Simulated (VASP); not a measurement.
A run of VASP 6.6.1 is set up as follows.

The input INCAR:

```
ALGO = Normal
EDIFF = 1E-6
ENCUT = 520
GGA = PE
GGA_COMPAT = F
ISIF = 2
ISMEAR = -1
LASPH = T
LCHARG = F
LREAL = Auto
LWAVE = F
NBANDS = 496
NELECT = 870.0
NELM = 120
PREC = Accurate
SIGMA = 0.01
```

File KPOINTS:

```
k-points
0
Gamma
  1 1 1
```

Contents of POSCAR:

```
Ti36O72F
1.0
    0.0000000000    -11.3955101222      0.0000000000
   11.3955101222      0.0000000000      0.0000000000
   -3.7985033741      3.7985033741      9.7031425191
Ti O F
36 72 1
Direct
   -0.0090582249     -0.0021764326     -0.0043665174
    0.2436387694      0.0796595032      0.2361330817
    0.0022518429     -0.0017619418      0.5001526308
    0.2490031488      0.0834227931      0.7501877549
   -0.0021751812      0.3319447486     -0.0014795903
    0.2463199772      0.4162376577      0.2432752201
    0.0025148138      0.3341189397      0.5005849169
    0.2490880917      0.4180518760      0.7505784800
   -0.0021630121      0.6659990339     -0.0016003806
    0.2461207603      0.7488270046      0.2438768346
   -0.0004867256      0.6653388275      0.4981646602
    0.2481114238      0.7498204992      0.7500834348
    0.3349367914     -0.0015160807     -0.0020487753
    0.5820357872      0.0843223203      0.2507661882
    0.3404382978     -0.0153642953      0.5061632173
    0.5852093500      0.0854467273      0.7526086965
    0.3348856359      0.3320865053     -0.0015315113
    0.5818736964      0.4171383539      0.2503972480
    0.3406389030      0.3523807323      0.5061859132
    0.5855057512      0.4182655244      0.7530619376
    0.3350669160      0.6659984234     -0.0000601463
    0.5821172276      0.7509198392      0.2505134198
    0.3348163389      0.6673904741      0.5031980915
    0.5843911924      0.7495920049      0.7492549613
    0.6634982788     -0.0025347684     -0.0027223155
    0.9128026321      0.0838662268      0.2495143749
    0.6698525045     -0.0007762473      0.4993700914
    0.9162980311      0.0839105339      0.7492488251
    0.6666857995      0.3329813616      0.0007022543
    0.9152422261      0.4168564619      0.2497879013
    0.6703117034      0.3326893780      0.4998054467
    0.9167158920      0.4173560300      0.7505787534
    0.6667294851      0.6668381900      0.0002465274
    0.9150386631      0.7508802457      0.2499748960
    0.6672495787      0.6657055680      0.4991372531
    0.9159969199      0.7500683391      0.7481894641
    0.3393939887      0.1629887100      0.4893992384
    0.0592415531      0.0635599957      0.1939521031
    0.1805981630      0.0154571431      0.0431435340
    0.2672761719      0.2625437984      0.3002877516
    0.3174469748      0.1526871863      0.9569867136
    0.0689504500      0.0724790275      0.7077401734
    0.1822658377      0.0022540782      0.5472734674
    0.2683628797      0.2636861905      0.7907005757
    0.3231316504      0.4894388602      0.4549246863
    0.0686182905      0.3983807954      0.2066876836
    0.1803066471      0.3473532227      0.0424742617
    0.2609043577      0.5958336208      0.2882355226
    0.3164926665      0.4860255256      0.9577034996
    0.0691104627      0.3996863630      0.7080821365
    0.1823729608      0.3629229810      0.5475456723
    0.2639984684      0.5989002846      0.7943195313
    0.3232216787      0.8136045620      0.4553415442
    0.0684993055      0.7378531968      0.2068689400
    0.1804959646      0.6834886567      0.0434893264
    0.2668353730      0.9368672970      0.3005050139
    0.3185299205      0.8192398816      0.9573479008
    0.0686059142      0.7343517814      0.7053062631
    0.1804989791      0.6805077374      0.5414842661
    0.2635449348      0.9304464533      0.7939868957
    0.6511001031      0.1524628186      0.4570027551
    0.4019099728      0.0679458446      0.2075352512
    0.5127627421      0.0159197143      0.0426779979
    0.5991342394      0.2638408341      0.2927086225
    0.6505901212      0.1528940351      0.9565479080
    0.4044393414      0.0636899913      0.7094212631
    0.5137644991      0.0152432883      0.5423567755
    0.5966831599      0.2643224844      0.7923023315
    0.6503096761      0.4851347963      0.4565758313
    0.4020723100      0.3991888937      0.2058002205
    0.5137475481      0.3491822141      0.0422383056
    0.5977732757      0.5972817491      0.2927375577
    0.6528796820      0.4858379345      0.9571681181
    0.4047107441      0.4093189606      0.7096656390
    0.5139863217      0.3469749641      0.5426892907
    0.6001621341      0.5983425313      0.7934352449
    0.6507270390      0.8190812046      0.4568886898
    0.4023766991      0.7369928864      0.2069911535
    0.5137453716      0.6797159483      0.0424952393
    0.5990358104      0.9308457261      0.2927246105
    0.6490792098      0.8187678175      0.9573180319
    0.4015355080      0.7347489965      0.7059349909
    0.5148477495      0.6811767455      0.5437155270
    0.5988865839      0.9301085229      0.7927518354
    0.9873578383      0.1525940655      0.4573862117
    0.7346360822      0.0675178638      0.2058381675
    0.8415108700      0.0129803889      0.0372030784
    0.9322023674      0.2636231223      0.2934374687
    0.9842828017      0.1515215047      0.9548737271
    0.7351109775      0.0685400104      0.7058408771
    0.8476500855      0.0144969014      0.5418279232
    0.9288203743      0.2648214243      0.7931845664
    0.9817280101      0.4855784592      0.4555541007
    0.7351828745      0.4009436411      0.2063180153
    0.8470072382      0.3479415269      0.0422588793
    0.9328238625      0.5968008365      0.2911768343
    0.9861123901      0.4862757339      0.9576233714
    0.7355450820      0.4021245427      0.7061242930
    0.8481682234      0.3480873528      0.5428011526
    0.9311034131      0.5971348115      0.7925770507
    0.9814819311      0.8179677192      0.4559395174
    0.7353897292      0.7353683492      0.2065676669
    0.8470906941      0.6820990124      0.0422813589
    0.9325466220      0.9316024855      0.2937736202
    0.9843240575      0.8185440999      0.9542810934
    0.7359827351      0.7349622327      0.7067290876
    0.8466442973      0.6799044280      0.5414097569
    0.9291927523      0.9294059456      0.7879254012
    0.1989241307      0.1416087117      0.4247848366
```

Potentials or basis: VASP PAW PBE potentials, release 64 (Ti_sv, O, F).

Launch:

```bash
$ cat potpaw_PBE.64/Ti_sv/POTCAR potpaw_PBE.64/O/POTCAR potpaw_PBE.64/F/POTCAR > POTCAR
$ mpirun -np 1 vasp_gam > vasp.out
```

(1) What does it give for the largest force?

Results:

(1) 0.255 eV/Å.

Caveat: the k points lie up to 0.65 Å⁻¹ apart; the cell carries a net charge on a neutralising background, which shifts energy and pressure.

Time and hardware: the PBE single point behind this (109 atoms in its input) took 69 min on one MPI rank of Intel Xeon 8259CL. The host was shared with other jobs, which can slow a run.
